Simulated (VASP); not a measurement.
# CuSn2Sb3 (P-4m2) in VASP: single point with r2SCAN

Aim: the single point of CuSn2Sb3 with r2SCAN.

Program: VASP 6.6.1. These are calculated values, not measurements. Logs are shortened: lines on timing, memory, paths and dates and some standing lists are left out, and cuts for length are marked.

## 1. The cell of the first run

Symmetry: P-4m2, No. 115, tetragonal system. Conventional cell: a = 4.127 Å, b = 4.127 Å, c = 9.110 Å, α = 90.00°, β = 90.00°, γ = 90.00°. Cu (site symmetry -4m2) has 4 Sb at 2.92 Å and 4 Sn at 3.17 Å within 3.8 Å. Sn (site symmetry 2mm) has 7 Sb at 3.12 to 3.22 Å and 2 Cu at 3.17 Å and 4 Sn at 4.13 Å within 4.2 Å. Sb (site symmetry -4m2) has 4 Cu at 2.92 Å and 4 Sn at 3.17 Å within 3.8 Å. Sb (site symmetry 2mm) has 5 Sn at 3.12 to 3.22 Å and 10 Sb at 3.61 to 4.13 Å and 2 Cu at 4.06 Å within 4.2 Å.

## 2. Single point, r2SCAN

POSCAR reads:

```
CuSn2Sb3
1.0
    4.1273510000      0.0000000000      0.0000000000
    0.0000000000      4.1273510000      0.0000000000
    0.0000000000      0.0000000000      9.1097300000
Cu Sn Sb
1 2 3
Direct
    0.0000000000      0.0000000000      0.0000000000
    0.0000000000      0.5000000000      0.7365000000
    0.5000000000      0.0000000000      0.2635000000
    0.5000000000      0.5000000000      0.0000000000
    0.0000000000      0.5000000000      0.3835000000
    0.5000000000      0.0000000000      0.6165000000
```

INCAR.step1 reads:

```
ALGO = Normal
EDIFF = 1E-4
ENCUT = 520
GGA = PE
ISMEAR = -1
LASPH = T
LCHARG = F
LREAL = F
LWAVE = T
NBANDS = 36
NELM = 100
PREC = Accurate
SIGMA = 0.1172
```

INCAR.step2 reads:

```
ALGO = Normal
EDIFF = 1E-6
ENCUT = 520
ISIF = 2
ISMEAR = -1
ISTART = 1
LASPH = T
LCHARG = F
LMIXTAU = T
LREAL = F
LWAVE = F
METAGGA = R2SCAN
NBANDS = 36
NELM = 100
PREC = Accurate
SIGMA = 0.1172
```

KPOINTS reads:

```
k-points
0
Gamma
  8 8 4
```

Potentials or basis: VASP PAW PBE potentials, release 64 (Cu, Sn_d, Sb).

Run with:

```sh
$ cat potpaw_PBE.64/Cu/POTCAR potpaw_PBE.64/Sn_d/POTCAR potpaw_PBE.64/Sb/POTCAR > POTCAR
$ cp INCAR.step1 INCAR
$ mpirun -np 1 vasp_std > vasp.out
$ cp INCAR.step2 INCAR
$ mpirun -np 1 vasp_std > vasp.out
```

OUTCAR:

```text
EDIFF = 1E-6
   ENCUT = 520
   ISIF = 2
   ISMEAR = -1
   ISTART = 1
   LASPH = T
   LREAL = F
   METAGGA = R2SCAN
   NELM = 100
   PREC = Accurate

 ion  position               nearest neighbor table
   1  0.000  0.000  0.000-   4 2.92   4 2.92   4 2.92   4 2.92   3 3.17   3 3.17   2 3.17   2 3.17

   2  0.000  0.500  0.736-   6 3.12   6 3.12   6 3.12   6 3.12   4 3.17   4 3.17   1 3.17   1 3.17
                             5 3.22
   3  0.500  0.000  0.264-   5 3.12   5 3.12   5 3.12   5 3.12   4 3.17   1 3.17   1 3.17   4 3.17
                             6 3.22
   4  0.500  0.500  0.000-   1 2.92   1 2.92   1 2.92   1 2.92   3 3.17   3 3.17   2 3.17   2 3.17

   5  0.000  0.500  0.383-   3 3.12   3 3.12   3 3.12   3 3.12   2 3.22   6 3.61   6 3.61   6 3.61
                             6 3.61
   6  0.500  0.000  0.617-   2 3.12   2 3.12   2 3.12   2 3.12   3 3.22   5 3.61   5 3.61   5 3.61
                             5 3.61

  LATTYP: Found a simple tetragonal cell.
 ALAT       =     4.1273510000
 C/A-ratio  =     2.2071614457

  Lattice vectors:

 A1 = (   4.1273510000,   0.0000000000,   0.0000000000)
 A2 = (   0.0000000000,   4.1273510000,   0.0000000000)
 A3 = (   0.0000000000,   0.0000000000,   9.1097300000)

Analysis of symmetry for initial positions (statically):
=====================================================================
 Subroutine PRICEL returns:
 Original cell was already a primitive cell.

 Routine SETGRP: Setting up the symmetry group for a
 simple tetragonal supercell.

 Subroutine GETGRP returns: Found  8 space group operations
 (whereof  8 operations were pure point group operations)
 out of a pool of 16 trial point group operations.

The static configuration has the point symmetry D_2d.

Analysis of symmetry for dynamics (positions and initial velocities):
=====================================================================
 Subroutine PRICEL returns:
 Original cell was already a primitive cell.

 Routine SETGRP: Setting up the symmetry group for a
 simple tetragonal supercell.

 Subroutine GETGRP returns: Found  8 space group operations
 (whereof  8 operations were pure point group operations)
 out of a pool of 16 trial point group operations.

The dynamic configuration has the point symmetry D_2d.

 Subroutine INISYM returns: Found  8 space group operations
 (whereof  8 operations are pure point group operations),
 and found     1 'primitive' translations

----------------------------------------------------------------------------------------

                                     Primitive cell

  volume of cell :     155.1845

  direct lattice vectors                    reciprocal lattice vectors
     4.127351000  0.000000000  0.000000000     0.242286154  0.000000000  0.000000000
     0.000000000  4.127351000  0.000000000     0.000000000  0.242286154  0.000000000
     0.000000000  0.000000000  9.109730000     0.000000000  0.000000000  0.109772738

  length of vectors
     4.127351000  4.127351000  9.109730000     0.242286154  0.242286154  0.109772738

  position of ions in fractional coordinates (direct lattice)
     0.000000000  0.000000000  0.000000000
     0.000000000  0.500000000  0.736500000
     0.500000000  0.000000000  0.263500000
     0.500000000  0.500000000  0.000000000
     0.000000000  0.500000000  0.383500000
     0.500000000  0.000000000  0.616500000

  ion indices of the primitive-cell ions
   primitive index   ion index
                 1           1
                 2           2
                 3           3
                 4           4
                 5           5
                 6           6

----------------------------------------------------------------------------------------

 KPOINTS: k-points

Automatic generation of k-mesh.
 Grid dimensions read from file:
 generate k-points for:    8    8    4

 Generating k-lattice:

  Cartesian coordinates                     Fractional coordinates (reciprocal lattice)
     0.030285769  0.000000000  0.000000000     0.125000000  0.000000000  0.000000000
     0.000000000  0.030285769  0.000000000     0.000000000  0.125000000  0.000000000
     0.000000000  0.000000000  0.027443184     0.000000000  0.000000000  0.250000000

  Length of vectors
     0.030285769  0.030285769  0.027443184

  Shift w.r.t. Gamma in fractional coordinates (k-lattice)
     0.000000000  0.000000000  0.000000000

 Subroutine IBZKPT returns following result:
 ===========================================

 Found     45 irreducible k-points:

 Following reciprocal coordinates:
            Coordinates               Weight
  0.000000  0.000000  0.000000      1.000000
  0.125000  0.000000  0.000000      4.000000
  0.250000  0.000000  0.000000      4.000000
  0.375000  0.000000  0.000000      4.000000
  0.500000  0.000000  0.000000      2.000000
  0.125000  0.125000  0.000000      4.000000
[... 16 lines left out ...]
  0.375000  0.125000  0.250000     16.000000
  0.500000  0.125000  0.250000      8.000000
 [... further k-points ...]
   k-points           NKPTS =     45   k-points in BZ     NKDIM =     45   number of bands    NBANDS=     36
   number of dos      NEDOS =    301   number of ions     NIONS =      6
   total plane-waves  NPLWV =  71680
   dimension x,y,z NGX =    32 NGY =   32 NGZ =   70
   dimension x,y,z NGXF=    64 NGYF=   64 NGZF=  140
   ions per type =               1   2   3
   NGX,Y,Z   is equivalent  to a cutoff of  12.89, 12.89, 12.77 a.u.
   NGXF,Y,Z  is equivalent  to a cutoff of  25.78, 25.78, 25.55 a.u.
 SYSTEM =  unknown system
   PREC   = accura    normal or accurate (medium, high low for compatibility)
   ISTART =      1    job   : 0-new  1-cont  2-samecut
   ICHARG =      0    charge: 1-file 2-atom 10-const
   ISPIN  =      1    spin polarized calculation?
   LNONCOLLINEAR =      F non collinear calculations
   LSORBIT =      F    spin-orbit coupling
   LASPH  =      T    aspherical Exc in radial PAW
   ENCUT  =  520.0 eV  38.22 Ry    6.18 a.u.   7.67  7.67 16.94*2*pi/ulx,y,z
   NELM   =    100;   NELMIN=  2; NELMDL=  0     # of ELM steps
   EDIFF  = 0.1E-05   stopping-criterion for ELM
   LREAL  =      F    real-space projection
   EDIFFG = 0.1E-04   stopping-criterion for IOM
   NSW    =      0    number of steps for IOM
   IBRION =     -1    ionic relax: 0-MD 1-quasi-New 2-CG
   NFREE  =      0    steps in history (QN), initial steepest desc. (CG)
   ISIF   =      2    stress and relaxation
   ISYM   =      2    0-nonsym 1-usesym 2-fastsym
   POTIM  = 0.5000    time-step for ionic-motion
   TEBEG  =    0.0;   TEEND  =   0.0 temperature during run
   PSTRESS=    0.0 pullay stress
   NELECT =      54.0000    total number of electrons
   NUPDOWN=      -1.0000    fix difference up-down
   EMIN   =  10.00;   EMAX   =-10.00  energy-range for DOS
   EFERMI =   0.00;   METHOD = LEGACY
   ISMEAR =    -1;   SIGMA  =   0.12  broadening in eV -4-tet -1-fermi 0-gaus
   EFERMI_NEDOS =   21; number of points for ismear=-14 and -15
   IALGO  =     38    algorithm
   IMIX   =      4    mixing-type and parameters
     AMIX     =   0.40;   BMIX     =  1.00
     AMIX_MAG =   1.60;   BMIX_MAG =  1.00
  volume/ion in A,a.u.               =      25.86       174.54
  Fermi-wavevector in a.u.,A,eV,Ry     =   1.151481  2.175983 18.040069  1.325908
  Thomas-Fermi vector in A             =   2.288138
   LORBIT       =      0    0 simple, 1 ext, 2 COOP (PROOUT), +10 PAW based schemes
   METAGGA = R2SCAN    functional components
   LHFCALC =     F    Hartree Fock is set to
   AEXX    =    0.0000 exact exchange contribution
   IVDW    =     0    specifies the selected vdW correction
   LEPSILON=     F    determine dielectric tensor
   LRPA    =     F    only Hartree local field effects (RPA)
 non-spin polarized calculation
  energy-cutoff  :      520.00
  volume of cell :      155.18
 maximum number of plane-waves:      4208
 NGX is ok and might be reduce to    32

 number of electron      53.9999959 magnetization

 Free energy of the ion-electron system (eV)
  ---------------------------------------------------
  ext. energy  EPLUGINS =         0.00000000
  ---------------------------------------------------
  free energy    TOTEN  =      -135.50104085 eV

  energy without entropy =     -135.34190798  energy(sigma->0) =     -135.42147441

 E-fermi :   7.4198     XC(G=0): -10.8220

 val. band max:        7.4163978702   @ k =   0.1250   0.1250   0.0000
 cond. band min:       7.4282303304   @ k =   0.0000   0.0000   0.5000
 fundamental gap:      0.0118324602
 Fermi energy:         7.4198418434

 k-point     1 :       0.0000    0.0000    0.0000
  band No.  band energies     occupation
      1     -14.7343      2.00000
      2     -14.7341      2.00000
      3     -14.7190      2.00000
      4     -14.7190      2.00000
      5     -14.7133      2.00000
      6     -14.7133      2.00000
[... 28 lines left out ...]
     35      12.3571      0.00000
     36      12.6708      0.00000

 k-point     2 :       0.1250    0.0000    0.0000
  band No.  band energies     occupation
      1     -14.7333      2.00000
      2     -14.7330      2.00000
      3     -14.7205      2.00000
      4     -14.7188      2.00000
      5     -14.7145      2.00000
      6     -14.7131      2.00000
[... 28 lines left out ...]
     35      12.2228      0.00000
     36      12.4707      0.00000

 k-point     3 :       0.2500    0.0000    0.0000
  band No.  band energies     occupation
      1     -14.7315      2.00000
      2     -14.7304      2.00000
      3     -14.7242      2.00000
      4     -14.7182      2.00000
      5     -14.7175      2.00000
      6     -14.7126      2.00000
[... 28 lines left out ...]
     35      12.0721      0.00000
     36      12.6267      0.00000

 k-point     4 :       0.3750    0.0000    0.0000
  band No.  band energies     occupation
      1     -14.7301      2.00000
      2     -14.7286      2.00000
      3     -14.7274      2.00000
      4     -14.7204      2.00000
      5     -14.7175      2.00000
      6     -14.7121      2.00000
[... 28 lines left out ...]
     35      11.3924      0.00000
     36      12.7907      0.00000

 k-point     5 :       0.5000    0.0000    0.0000
  band No.  band energies     occupation
      1     -14.7301      2.00000
      2     -14.7290      2.00000
      3     -14.7272      2.00000
      4     -14.7216      2.00000
      5     -14.7172      2.00000
      6     -14.7119      2.00000
[... 655 lines left out ...]
 k-point    22 :       0.2500    0.1250    0.2500
  band No.  band energies     occupation
      1     -14.7306      2.00000
      2     -14.7289      2.00000
      3     -14.7238      2.00000
      4     -14.7196      2.00000
      5     -14.7173      2.00000
      6     -14.7138      2.00000
[... 28 lines left out ...]
     35      12.1442      0.00000
     36      12.8204      0.00000

 k-point    23 :       0.3750    0.1250    0.2500
  band No.  band energies     occupation
      1     -14.7297      2.00000
      2     -14.7277      2.00000
      3     -14.7258      2.00000
      4     -14.7201      2.00000
      5     -14.7190      2.00000
      6     -14.7133      2.00000
[... 28 lines left out ...]
     35      11.9040      0.00000
     36      12.3871      0.00000

 k-point    24 :       0.5000    0.1250    0.2500
  band No.  band energies     occupation
      1     -14.7304      2.00000
      2     -14.7277      2.00000
      3     -14.7254      2.00000
      4     -14.7212      2.00000
      5     -14.7188      2.00000
      6     -14.7130      2.00000
[... 28 lines left out ...]
     35      11.9047      0.00000
     36      12.0136      0.00000

 [... further k-points ...]

------------------------ aborting loop because EDIFF is reached ----------------------------------------

  FORCE on cell =-STRESS in cart. coord.  units (eV):
  Direction    XX          YY          ZZ          XY          YZ          ZX
  --------------------------------------------------------------------------------------
  -------------------------------------------------------------------------------------
  Total       -2.3371454     -2.3371454      1.5518914      0.0000000      0.0000000      0.0000000
  in kB      -24.1294823    -24.1294823     16.0222536      0.0000000      0.0000000      0.0000000
  external PRESSURE =     -10.7455703 kB  Pullay stress =       0.0000000 kB

 VOLUME and BASIS-vectors are now :
 -----------------------------------------------------------------------------
  energy-cutoff  :      520.00
  volume of cell :      155.18
      direct lattice vectors                 reciprocal lattice vectors
     4.127351000  0.000000000  0.000000000     0.242286154  0.000000000  0.000000000
     0.000000000  4.127351000  0.000000000     0.000000000  0.242286154  0.000000000
     0.000000000  0.000000000  9.109730000     0.000000000  0.000000000  0.109772738

 POSITION                                       TOTAL-FORCE (eV/Angst)
 -----------------------------------------------------------------------------------
      0.00000      0.00000      0.00000        -0.000000     -0.000000      0.000000
      0.00000      2.06368      6.70932        -0.000000      0.000000      0.035481
      2.06368      0.00000      2.40041         0.000000     -0.000000     -0.035481
      2.06368      2.06368      0.00000         0.000000     -0.000000      0.000000
      0.00000      2.06368      3.49358         0.000000     -0.000000      0.094464
      2.06368      0.00000      5.61615         0.000000     -0.000000     -0.094464
 -----------------------------------------------------------------------------------
    total drift:                                0.000000      0.000000     -0.000000

  FREE ENERGIE OF THE ION-ELECTRON SYSTEM (eV)
  ---------------------------------------------------
  free  energy   TOTEN  =      -135.5010408459 eV

  energy  without entropy=     -135.3419079756  energy(sigma->0) =     -135.42147441
```

Wall time 22 min (1 thread of Intel Xeon 8481C, shared host); peak memory 0.45 GiB.

What came out:

```yaml
Free_energy: -135.5010 eV
Pressure: -1.1 GPa
Largest_force: 0.094 eV/Å
Band_gap_on_the_k_mesh: zero (bands 27 and 28 overlap by 2.21 eV)
```

Forces in eV/Å, atoms in the order of the input:
```
Cu   0.000  0.000  0.000
Sn   0.000  0.000  0.035
Sn   0.000  0.000 -0.035
Sb   0.000  0.000  0.000
Sb   0.000  0.000  0.094
Sb   0.000  0.000 -0.094
```

Stress tensor (GPa, compression positive):
```
-2.41  0.00  0.00
 0.00 -2.41  0.00
 0.00  0.00  1.60
```

Levels at points of the mesh, in eV from the Fermi level:
| k point | band 25 | band 26 | band 27 | band 28 | band 29 | band 30 |
| --- | --- | --- | --- | --- | --- | --- |
| (0.00, 0.00, 0.00) | -0.78 | -0.78 | -0.58 | -0.58 | 0.69 | 1.67 |
| (0.50, 0.00, 0.00) | -0.64 | -0.19 | -0.05 | 0.79 | 1.30 | 1.73 |
| (0.50, 0.50, 0.00) | -2.41 | -2.14 | -1.52 | 0.06 | 0.06 | 0.14 |
| (0.00, 0.00, 0.50) | -1.52 | -0.14 | 0.01 | 0.41 | 0.41 | 1.77 |
| (0.50, 0.00, 0.50) | 0.01 | 0.43 | 0.46 | 0.96 | 1.11 | 1.56 |
| (0.50, 0.50, 0.50) | -2.37 | -2.06 | -1.49 | -1.11 | -1.11 | -0.50 |

Caveat: the PAW data sets were made with another functional, which shifts forces and pressure a little; spin-orbit coupling is left out, which moves the levels of the heavy elements.
